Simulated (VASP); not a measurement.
A run of VASP 6.6.1:

File INCAR:

```
SYSTEM = RbCl
PREC = Accurate
ENCUT = 500
EDIFF = 1E-6
ISMEAR = -1
SIGMA = 0.05
LREAL = .FALSE.
LASPH = .TRUE.
NELM = 120
ALGO = Normal
ISIF = 2
LWAVE = .FALSE.
LCHARG = .FALSE.
GGA = CA
NBANDS = 15
GGA_COMPAT = .FALSE.
```

File KPOINTS:

```
Automatic mesh
0
G
  7 7 7
  0 0 0
```

Contents of POSCAR:

```
RbCl
1.0
    0.0000000000      3.2071649199      3.2071649199
    3.2071649199      0.0000000000      3.2071649199
    3.2071649199      3.2071649199      0.0000000000
Rb Cl
1 1
Direct
    0.0000000000      0.0000000000      0.0000000000
    0.5000000000      0.5000000000      0.5000000000
```

Potentials or basis: VASP PAW LDA potentials, release 64 (Rb_sv, Cl).

The run is started by

```console
$ cat potpaw_LDA.64/Rb_sv/POTCAR potpaw_LDA.64/Cl/POTCAR > POTCAR
$ mpirun -np 1 vasp_std > vasp.out
```

Hardware: 1 thread of Intel(R) Xeon(R) 6975P-C (Granite Rapids) (shared host).

**Question.** How long does it take, and how much memory?

**Answer.** Run time: 9.6 s on 1 thread of Intel(R) Xeon(R) 6975P-C (Granite Rapids), on a shared host, peak memory 0.17 GiB. Counts: scf iterations 12, k points 20.
